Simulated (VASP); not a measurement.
# BaTiO3 (Pm-3m) in VASP: single point with PBE

Aim: the single point of BaTiO3 with PBE.

Everything below comes from runs of VASP 6.6.1. Logs are shortened: lines on timing, memory, paths and dates and some standing lists are left out, and cuts for length are marked.

### 1 The cell of the first run

The structure is cubic, space group Pm-3m (No. 221). The conventional cell has a = 4.019 Å, b = 4.019 Å, c = 4.019 Å, α = 90.00°, β = 90.00°, γ = 90.00°. Ba (site symmetry m-3m) has 12 O at 2.84 Å and 8 Ti at 3.48 Å within 3.7 Å. Within 2.7 Å of Ti (site symmetry m-3m) lie 6 O at 2.01 Å. Within 2.7 Å of O (site symmetry 4/mmm) lie 2 Ti at 2.01 Å.

### 2 Single point, PBE

File INCAR:

```
SYSTEM = BaTiO3
PREC = Accurate ; ENCUT = 600
EDIFF = 1E-6 ; ISMEAR = 0
SIGMA = 0.02 ; LREAL = .False.
LASPH = .True. ; NELM = 120
ALGO = Normal ; ISIF = 2
LWAVE = .False. ; LCHARG = .False.
GGA = PE ; NBANDS = 28
GGA_COMPAT = .False.
```

File KPOINTS:

```
regular mesh
0
Gamma
  8 8 8
  0 0 0
```

File POSCAR:

```
BaTiO3
1.0
    4.0194532087      0.0000000000      0.0000000000
    0.0000000000      4.0194532087      0.0000000000
    0.0000000000      0.0000000000      4.0194532087
Ba Ti O
1 1 3
Direct
    0.0000000000      0.0000000000      0.0000000000
    0.5000000000      0.5000000000      0.5000000000
    0.5000000000      0.5000000000      0.0000000000
    0.0000000000      0.5000000000      0.5000000000
    0.5000000000      0.0000000000      0.5000000000
```

Potentials or basis: VASP PAW PBE potentials, release 64 (Ba_sv, Ti_sv, O).

On the command line:

```sh
$ cat potpaw_PBE.64/Ba_sv/POTCAR potpaw_PBE.64/Ti_sv/POTCAR potpaw_PBE.64/O/POTCAR > POTCAR
$ mpirun -np 1 vasp_std > vasp.out
```

OUTCAR:

```text
SYSTEM = BaTiO3
   PREC = Accurate
   ENCUT = 600
   EDIFF = 1E-6
   ISMEAR = 0
   LREAL = .False.
   LASPH = .True.
   NELM = 120
   ISIF = 2
   GGA = PE

 ion  position               nearest neighbor table
   1  0.000  0.000  0.000-   3 2.84   4 2.84   5 2.84   4 2.84   5 2.84   3 2.84   4 2.84   4 2.84
                             3 2.84   5 2.84   5 2.84   3 2.84   2 3.48   2 3.48   2 3.48   2 3.48
   2  0.500  0.500  0.500-   3 2.01   4 2.01   5 2.01   3 2.01   5 2.01   4 2.01   1 3.48   1 3.48
                             1 3.48   1 3.48   1 3.48   1 3.48   1 3.48   1 3.48
   3  0.500  0.500  0.000-   2 2.01   2 2.01   1 2.84   1 2.84   1 2.84   1 2.84
   4  0.000  0.500  0.500-   2 2.01   2 2.01   1 2.84   1 2.84   1 2.84   1 2.84
   5  0.500  0.000  0.500-   2 2.01   2 2.01   1 2.84   1 2.84   1 2.84   1 2.84

  LATTYP: Found a simple cubic cell.
 ALAT       =     4.0194532087

  Lattice vectors:

 A1 = (   4.0194532087,   0.0000000000,   0.0000000000)
 A2 = (   0.0000000000,   4.0194532087,   0.0000000000)
 A3 = (   0.0000000000,   0.0000000000,   4.0194532087)

Analysis of symmetry for initial positions (statically):
=====================================================================
 Subroutine PRICEL returns:
 Original cell was already a primitive cell.

 Routine SETGRP: Setting up the symmetry group for a
 simple cubic supercell.

 Subroutine GETGRP returns: Found 48 space group operations
 (whereof 48 operations were pure point group operations)
 out of a pool of 48 trial point group operations.

The static configuration has the point symmetry O_h .

Analysis of symmetry for dynamics (positions and initial velocities):
=====================================================================
 Subroutine PRICEL returns:
 Original cell was already a primitive cell.

 Routine SETGRP: Setting up the symmetry group for a
 simple cubic supercell.

 Subroutine GETGRP returns: Found 48 space group operations
 (whereof 48 operations were pure point group operations)
 out of a pool of 48 trial point group operations.

The dynamic configuration has the point symmetry O_h .

 Subroutine INISYM returns: Found 48 space group operations
 (whereof 48 operations are pure point group operations),
 and found     1 'primitive' translations

----------------------------------------------------------------------------------------

                                     Primitive cell

  volume of cell :      64.9383

  direct lattice vectors                    reciprocal lattice vectors
     4.019453209  0.000000000  0.000000000     0.248790059  0.000000000  0.000000000
     0.000000000  4.019453209  0.000000000     0.000000000  0.248790059  0.000000000
     0.000000000  0.000000000  4.019453209     0.000000000  0.000000000  0.248790059

  length of vectors
     4.019453209  4.019453209  4.019453209     0.248790059  0.248790059  0.248790059

  position of ions in fractional coordinates (direct lattice)
     0.000000000  0.000000000  0.000000000
     0.500000000  0.500000000  0.500000000
     0.500000000  0.500000000  0.000000000
     0.000000000  0.500000000  0.500000000
     0.500000000  0.000000000  0.500000000

  ion indices of the primitive-cell ions
   primitive index   ion index
                 1           1
                 2           2
                 3           3
                 4           4
                 5           5

----------------------------------------------------------------------------------------

 KPOINTS: regular mesh

Automatic generation of k-mesh.
 Grid dimensions read from file:
 generate k-points for:    8    8    8

 Generating k-lattice:

  Cartesian coordinates                     Fractional coordinates (reciprocal lattice)
     0.031098757  0.000000000  0.000000000     0.125000000  0.000000000  0.000000000
     0.000000000  0.031098757  0.000000000     0.000000000  0.125000000  0.000000000
     0.000000000  0.000000000  0.031098757     0.000000000  0.000000000  0.125000000

  Length of vectors
     0.031098757  0.031098757  0.031098757

  Shift w.r.t. Gamma in fractional coordinates (k-lattice)
     0.000000000  0.000000000  0.000000000

 Subroutine IBZKPT returns following result:
 ===========================================

 Found     35 irreducible k-points:

 Following reciprocal coordinates:
            Coordinates               Weight
  0.000000  0.000000  0.000000      1.000000
  0.125000  0.000000  0.000000      6.000000
  0.250000  0.000000  0.000000      6.000000
  0.375000  0.000000  0.000000      6.000000
  0.500000  0.000000  0.000000      3.000000
  0.125000  0.125000  0.000000     12.000000
[... 16 lines left out ...]
  0.375000  0.375000  0.125000     24.000000
  0.500000  0.375000  0.125000     24.000000
 [... further k-points ...]
   k-points           NKPTS =     35   k-points in BZ     NKDIM =     35   number of bands    NBANDS=     28
   number of dos      NEDOS =    301   number of ions     NIONS =      5
   total plane-waves  NPLWV =  32768
   dimension x,y,z NGX =    32 NGY =   32 NGZ =   32
   dimension x,y,z NGXF=    64 NGYF=   64 NGZF=   64
   ions per type =               1   1   3
   NGX,Y,Z   is equivalent  to a cutoff of  13.24, 13.24, 13.24 a.u.
   NGXF,Y,Z  is equivalent  to a cutoff of  26.47, 26.47, 26.47 a.u.
 SYSTEM =  BaTiO3
   PREC   = accura    normal or accurate (medium, high low for compatibility)
   ISTART =      0    job   : 0-new  1-cont  2-samecut
   ICHARG =      2    charge: 1-file 2-atom 10-const
   ISPIN  =      1    spin polarized calculation?
   LNONCOLLINEAR =      F non collinear calculations
   LSORBIT =      F    spin-orbit coupling
   LASPH  =      T    aspherical Exc in radial PAW
   ENCUT  =  600.0 eV  44.10 Ry    6.64 a.u.   8.03  8.03  8.03*2*pi/ulx,y,z
   NELM   =    120;   NELMIN=  2; NELMDL= -5     # of ELM steps
   EDIFF  = 0.1E-05   stopping-criterion for ELM
   LREAL  =      F    real-space projection
   EDIFFG = 0.1E-04   stopping-criterion for IOM
   NSW    =      0    number of steps for IOM
   IBRION =     -1    ionic relax: 0-MD 1-quasi-New 2-CG
   NFREE  =      0    steps in history (QN), initial steepest desc. (CG)
   ISIF   =      2    stress and relaxation
   ISYM   =      2    0-nonsym 1-usesym 2-fastsym
   POTIM  = 0.5000    time-step for ionic-motion
   TEBEG  =    0.0;   TEEND  =   0.0 temperature during run
   PSTRESS=    0.0 pullay stress
   NELECT =      40.0000    total number of electrons
   NUPDOWN=      -1.0000    fix difference up-down
   EMIN   =  10.00;   EMAX   =-10.00  energy-range for DOS
   EFERMI =   0.00;   METHOD = LEGACY
   ISMEAR =     0;   SIGMA  =   0.02  broadening in eV -4-tet -1-fermi 0-gaus
   EFERMI_NEDOS =   21; number of points for ismear=-14 and -15
   IALGO  =     38    algorithm
   IMIX   =      4    mixing-type and parameters
     AMIX     =   0.40;   BMIX     =  1.00
     AMIX_MAG =   1.60;   BMIX_MAG =  1.00
  volume/ion in A,a.u.               =      12.99        87.65
  Fermi-wavevector in a.u.,A,eV,Ry     =   1.392925  2.632247 26.398583  1.940241
  Thomas-Fermi vector in A             =   2.516621
   LORBIT       =      0    0 simple, 1 ext, 2 COOP (PROOUT), +10 PAW based schemes
   GGA     = PE    functional components
   LHFCALC =     F    Hartree Fock is set to
   AEXX    =    0.0000 exact exchange contribution
   IVDW    =     0    specifies the selected vdW correction
   LEPSILON=     F    determine dielectric tensor
   LRPA    =     F    only Hartree local field effects (RPA)
 non-spin polarized calculation
 Gauss-broadening in eV      SIGMA  =   0.02
  energy-cutoff  :      600.00
  volume of cell :       64.94
 maximum number of plane-waves:      2216
   NGX = 17   NGY = 17   NGZ = 17

 number of electron      40.0000005 magnetization

 Free energy of the ion-electron system (eV)
  ---------------------------------------------------
  ext. energy  EPLUGINS =         0.00000000
  ---------------------------------------------------
  free energy    TOTEN  =       -39.98849550 eV

  energy without entropy =      -39.98849550  energy(sigma->0) =      -39.98849550

 E-fermi :   3.9795     XC(G=0): -11.1931

 val. band max:        3.7350273701   @ k =   0.5000   0.5000   0.5000
 cond. band min:       5.4552428938   @ k =   0.0000   0.0000   0.0000
 fundamental gap:      1.7202155237
 Fermi energy:         3.9794679001

 k-point     1 :       0.0000    0.0000    0.0000
  band No.  band energies     occupation
      1     -52.9558      2.00000
      2     -29.1603      2.00000
      3     -29.1603      2.00000
      4     -29.1603      2.00000
      5     -21.1069      2.00000
      6     -13.1290      2.00000
[... 20 lines left out ...]
     27       8.7726      0.00000
     28      10.9822      0.00000

 k-point     2 :       0.1250    0.0000    0.0000
  band No.  band energies     occupation
      1     -52.9557      2.00000
      2     -29.1675      2.00000
      3     -29.1600      2.00000
      4     -29.1600      2.00000
      5     -21.0909      2.00000
      6     -13.1345      2.00000
[... 20 lines left out ...]
     27       9.0759      0.00000
     28      11.3547      0.00000

 k-point     3 :       0.2500    0.0000    0.0000
  band No.  band energies     occupation
      1     -52.9553      2.00000
      2     -29.1848      2.00000
      3     -29.1594      2.00000
      4     -29.1594      2.00000
      5     -21.0519      2.00000
      6     -13.1912      2.00000
[... 20 lines left out ...]
     27       9.8736      0.00000
     28      12.0458      0.00000

 k-point     4 :       0.3750    0.0000    0.0000
  band No.  band energies     occupation
      1     -52.9550      2.00000
      2     -29.2021      2.00000
      3     -29.1587      2.00000
      4     -29.1587      2.00000
      5     -21.0121      2.00000
      6     -13.2877      2.00000
[... 20 lines left out ...]
     27      10.8128      0.00000
     28      11.9305      0.00000

 k-point     5 :       0.5000    0.0000    0.0000
  band No.  band energies     occupation
      1     -52.9549      2.00000
      2     -29.2092      2.00000
      3     -29.1584      2.00000
      4     -29.1584      2.00000
      5     -20.9954      2.00000
      6     -13.3341      2.00000
[... 20 lines left out ...]
     27      11.2648      0.00000
     28      11.8819      0.00000

 k-point     6 :       0.1250    0.1250    0.0000
  band No.  band energies     occupation
      1     -52.9555      2.00000
      2     -29.1674      2.00000
      3     -29.1670      2.00000
      4     -29.1597      2.00000
      5     -21.0757      2.00000
      6     -13.1269      2.00000
[... 463 lines left out ...]
      5     -20.9630      2.00000
      6     -13.0051      2.00000
[... 20 lines left out ...]
     27      11.7612      0.00000
     28      12.2109      0.00000

 k-point    22 :       0.5000    0.2500    0.1250
  band No.  band energies     occupation
      1     -52.9543      2.00000
      2     -29.2073      2.00000
      3     -29.1821      2.00000
      4     -29.1645      2.00000
      5     -20.9497      2.00000
      6     -13.0095      2.00000
[... 20 lines left out ...]
     27      12.0174      0.00000
     28      12.1701      0.00000

 k-point    23 :       0.3750    0.3750    0.1250
  band No.  band energies     occupation
      1     -52.9541      2.00000
      2     -29.1994      2.00000
      3     -29.1991      2.00000
      4     -29.1642      2.00000
      5     -20.9357      2.00000
      6     -12.8535      2.00000
[... 20 lines left out ...]
     27      11.9215      0.00000
     28      12.5413      0.00000

 k-point    24 :       0.5000    0.3750    0.1250
  band No.  band energies     occupation
      1     -52.9539      2.00000
      2     -29.2062      2.00000
      3     -29.1988      2.00000
      4     -29.1639      2.00000
      5     -20.9244      2.00000
      6     -12.7982      2.00000
[... 20 lines left out ...]
     27      11.8656      0.00000
     28      12.6595      0.00000

 [... further k-points ...]

------------------------ aborting loop because EDIFF is reached ----------------------------------------

  FORCE on cell =-STRESS in cart. coord.  units (eV):
  Direction    XX          YY          ZZ          XY          YZ          ZX
  --------------------------------------------------------------------------------------
  -------------------------------------------------------------------------------------
  Total        0.6182957      0.6182957      0.6182957      0.0000000      0.0000000     -0.0000000
  in kB       15.2547785     15.2547785     15.2547785      0.0000000      0.0000000     -0.0000000
  external PRESSURE =      15.2547785 kB  Pullay stress =       0.0000000 kB

 VOLUME and BASIS-vectors are now :
 -----------------------------------------------------------------------------
  energy-cutoff  :      600.00
  volume of cell :       64.94
      direct lattice vectors                 reciprocal lattice vectors
     4.019453209  0.000000000  0.000000000     0.248790059  0.000000000  0.000000000
     0.000000000  4.019453209  0.000000000     0.000000000  0.248790059  0.000000000
     0.000000000  0.000000000  4.019453209     0.000000000  0.000000000  0.248790059

 POSITION                                       TOTAL-FORCE (eV/Angst)
 -----------------------------------------------------------------------------------
      0.00000      0.00000      0.00000         0.000000      0.000000      0.000000
      2.00973      2.00973      2.00973         0.000000      0.000000      0.000000
      2.00973      2.00973      0.00000         0.000000      0.000000      0.000000
      0.00000      2.00973      2.00973         0.000000      0.000000      0.000000
      2.00973      0.00000      2.00973         0.000000      0.000000      0.000000
 -----------------------------------------------------------------------------------
    total drift:                                0.000000     -0.000000     -0.000000

  FREE ENERGIE OF THE ION-ELECTRON SYSTEM (eV)
  ---------------------------------------------------
  free  energy   TOTEN  =       -39.9884955021 eV

  energy  without entropy=      -39.9884955021  energy(sigma->0) =      -39.98849550
```

Run time: 54 s. Hardware: 1 thread of Intel Xeon 8481C, shared host; peak memory 0.23 GiB.

Results:

```
Free energy            : -39.9885 eV
Pressure               : 1.5 GPa
Band gap on the k mesh : 1.72 eV (least direct gap 1.88 eV)
```

Caveat: spin-orbit coupling is left out, which moves the levels of the heavy elements.
